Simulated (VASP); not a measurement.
Crystal: Sc2In2Ga3.

```
Sc In Ga
1.0
     4.43953    0.00000    0.00000
    -2.21977    3.84475    0.00000
     0.00000    0.00000   10.28514
Sc In Ga
2 2 3
Cartesian
  0.0000 0.0000 5.1426
  0.0000 0.0000 0.0000
  0.0000 0.0000 2.4834
  0.0000 0.0000 7.8018
  2.2198 0.0000 5.1426
  -1.1099 1.9224 5.1426
  1.1099 1.9224 5.1426
```

The cell was generated, and may not be a known phase.

```yaml
Program: VASP 6.6.1
Task: relaxation of cell and atoms
Functional: PBE
Potentials_or_basis: VASP PAW PBE potentials, release 64 (Sc_sv, In_d, Ga_d)
Cutoff: 600 eV
k_mesh: 6 × 6 × 2
Occupations: gaussian, width 0.1 eV
Spin: no spin polarisation
```

At the start: pressure 37.9 GPa; volume 25.08 Å³/atom.

Where does the relaxation end?

Over 10 steps the energy falls by 1469.8 meV/atom and the volume is 43.14 Å³/atom (+72.0 %); space group P6/mmm (No. 191, to 0.1 Å) before and after.

The path:
```tsv
step	energy change (eV)	largest force (eV/Å)	pressure (GPa)	volume (Å³)
1	0.0000	1.9416	37.93	175.56
2	-9.4004	0.3416	-2.53	370.42
3	-10.1958	0.5576	0.83	289.51
4	-10.2096	0.5053	0.04	300.74
5	-10.2121	0.5206	0.18	297.81
6	-10.2106	0.5332	0.39	294.96
7	-10.2681	0.3276	0.16	298.06
8	-10.2804	0.2091	0.04	300.38
9	-10.2861	0.1304	0.00	301.13
10	-10.2886	0.0390	-0.06	301.99
```

Final structure:
```
CELL_PARAMETERS angstrom
5.47409 0.00000 0.00000
-2.73705 4.74070 0.00000
0.00000 0.00000 11.63708
ATOMIC_POSITIONS crystal
Sc 0.00000 0.00000 0.50000
Sc 0.00000 0.00000 0.00000
In 0.00000 0.00000 0.25391
In 0.00000 0.00000 0.74609
Ga 0.50000 0.00000 0.50000
Ga 0.00000 0.50000 0.50000
Ga 0.50000 0.50000 0.50000
```

Caveat: the volume moved by over 15 % at a fixed basis, so the end points are rough.

The PBE cell relaxation behind this (7 atoms in its input) took 83 min of wall time on one MPI rank of Intel Xeon 6975P-C (Granite Rapids). The command was `mpirun -np 1 vasp_std > vasp.out`. The host was shared with other jobs, which can slow a run.
